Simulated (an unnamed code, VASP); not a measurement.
**Pt in VASP and in the unnamed code**

```xyz
2
Lattice="1.9504 1.9504 0.0000 -1.9504 1.9504 0.0000 0.0000 0.0000 3.9008" Properties=species:S:1:pos:R:3 pbc="T T T"
Pt    0.0000    0.0000    0.0000
Pt    0.0000    1.9504    1.9504
```

Change from the starting cell: equal strain along all axes, cell held, atoms relaxed: -1.0 %.

Alike in both runs: task single point; functional r2SCAN; k mesh 18 × 18 × 14; occupations gaussian, width 0.1 eV; no spin polarisation.

|  | VASP | unnamed code |
| --- | --- | --- |
| version | VASP 6.6.1 | unnamed code |
| potentials or method | VASP PAW PBE potentials, release 64 (Pt) | scalar-relativistic, plane waves, PAW |
| plane-wave cutoff (eV) | 520 | 500 |
| valence electrons in the cell | 20 | 36 |

```csv
,VASP,unnamed code,unnamed code less VASP
gap on the k mesh at the Fermi level (eV),none,none,-
pressure (GPa),9.7,8.8,-0.86
```

VASP's potentials were made for PBE, not for r2SCAN. A gap of «none» marks a metal or a gap that the smearing closes. The functional is the same, so the differences come from potentials, cutoffs and numerics. VASP's potentials hold 20 valence electrons a cell and the unnamed code's 36, so a difference there can come from the potentials and not from the codes.

Neither program's run includes spin-orbit coupling.

Time and hardware:

- unnamed code: 22 s of wall time on 1 thread of an AMD EPYC 7R43 (Zen 3), started by `dft run input.yaml --threads 1 --pin off --max-ram 2560MiB --backend cpu --events-out ev --progress --plain --runs-dir out`.

Each run was timed once on a host shared with other jobs, which can slow it. A run may also have computed things that aren't shown. The unnamed code was a development build.
